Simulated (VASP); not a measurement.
Wanted: the native input for a VASP 6.6.1 run.

```
Task                   : electric field gradients
Functional             : r2SCAN
Potentials or basis    : VASP PAW PBE potentials, release 64 (Re)
Cutoff                 : 580 eV
k mesh                 : 15 × 15 × 15
Occupations            : fermi-dirac, width 0.05 eV
Spin                   : no spin polarisation
Dipole correction      : no
Further INCAR settings : ALGO = Normal; EDIFF = 1e-08; NBANDS = 10
```

Re:

```
Re
1.0
    -1.53605    1.53605    1.53605
     1.53605   -1.53605    1.53605
     1.53605    1.53605   -1.53605
Re
1
Direct
  0.00000 0.00000 0.00000
```

This isn't the form of Re at room conditions, which is hcp.

One way to write it, as run:

POSCAR

```
Re
1.0
   -1.5360455658      1.5360455658      1.5360455658
    1.5360455658     -1.5360455658      1.5360455658
    1.5360455658      1.5360455658     -1.5360455658
Re
1
Direct
    0.0000000000      0.0000000000      0.0000000000
```

INCAR.step1

```
ALGO = Normal
EDIFF = 1E-5
ENCUT = 580
GGA = PE
GGA_COMPAT = False
ISMEAR = -1
LASPH = True
LCHARG = False
LREAL = False
LWAVE = True
NBANDS = 10
NELM = 120
PREC = Accurate
SIGMA = 0.05
```

INCAR.step2

```
ALGO = Normal
EDIFF = 1E-8
ENCUT = 580
GGA_COMPAT = False
ISIF = 2
ISMEAR = -1
ISTART = 1
LASPH = True
LCHARG = False
LEFG = True
LMIXTAU = True
LREAL = False
LWAVE = False
METAGGA = R2SCAN
NBANDS = 10
NELM = 120
PREC = Accurate
SIGMA = 0.05
```

KPOINTS

```
k-points
0
Gamma
  15 15 15
```

Potentials or basis: VASP PAW PBE potentials, release 64 (Re).

Launch:

```sh
$ cat potpaw_PBE.64/Re/POTCAR > POTCAR
$ cp INCAR.step1 INCAR
$ mpirun -np 1 vasp_std > vasp.out
$ cp INCAR.step2 INCAR
$ mpirun -np 1 vasp_std > vasp.out
```

It gave:

- Pressure: 10.0 GPa
- Band gap on the k mesh: zero (an odd number of electrons rules out a gap without spin polarisation)
- Largest electric field gradient by atom: under 0.05 V/Å² on every atom

Caveat: the cell stands under pressure; the PAW data sets were made with another functional, which shifts forces and pressure a little; spin-orbit coupling is left out, which moves the levels of the heavy elements.

Wall time 100 s on 1 thread of Intel Xeon 8481C, on a shared host, peak memory 0.16 GiB.
